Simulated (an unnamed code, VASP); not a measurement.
**HfO2: VASP beside the unnamed code**

```
Hf O
1.0
     5.24652    0.00000    0.00000
     0.00000    5.03033    0.00000
     0.00000    0.00000    5.05931
Hf O
4 8
Direct
  0.03251 0.26702 0.24109
  0.46749 0.26702 0.74109
  0.53251 0.73298 0.24109
  0.96749 0.73298 0.74109
  0.36703 0.07001 0.38077
  0.13297 0.07001 0.88077
  0.73218 0.46109 0.49114
  0.76782 0.46109 0.99114
  0.26782 0.53891 0.99114
  0.23218 0.53891 0.49114
  0.86703 0.92999 0.38077
  0.63297 0.92999 0.88077
```

Alike in both runs: functional r2SCAN; k mesh 4 × 6 × 6; occupations gaussian, width 0.02 eV; no spin polarisation.

The unnamed code relaxed the structure, and its values are those at the end. VASP's run is a single point on that final structure, the one shown.

```csv
,VASP,unnamed code
version,VASP 6.6.1,unnamed code
potentials or method,"VASP PAW PBE potentials, release 64 (Hf_pv, O)","scalar-relativistic, plane waves, PAW"
plane-wave cutoff (eV),520,500
valence electrons in the cell,88,152
```

The unnamed code gave:

- gap on the k mesh at the Fermi level (eV): 4.95
- least direct gap on the mesh (eV): 5.18
- pressure (GPa): 0.0
- rms of the force components (eV/Å): 0.001

Problem. Which values does VASP return?

Solution. gap on the k mesh at the Fermi level (eV): 4.90; least direct gap on the mesh (eV): 5.14; pressure (GPa): -3.5; rms of the force components (eV/Å): 0.030.

VASP's potentials were made for PBE, not for r2SCAN. VASP's potentials hold 88 valence electrons a cell and the unnamed code's 152, so a difference there can come from the potentials and not from the codes.

Spin-orbit coupling is off throughout.

Time and hardware:

- unnamed code: 5.1 min of wall time on 4 threads of an Arm Neoverse V1, started by `dft run input.yaml --threads 4 --pin off --max-ram 10240MiB --backend cpu --events-out ev --progress --plain --runs-dir out`.

Each time is that of a single run on a shared host, so it is rough. The unnamed code's time covers its whole relaxation, of 8 steps. The unnamed code was a development build. These times show the scale of the cost.
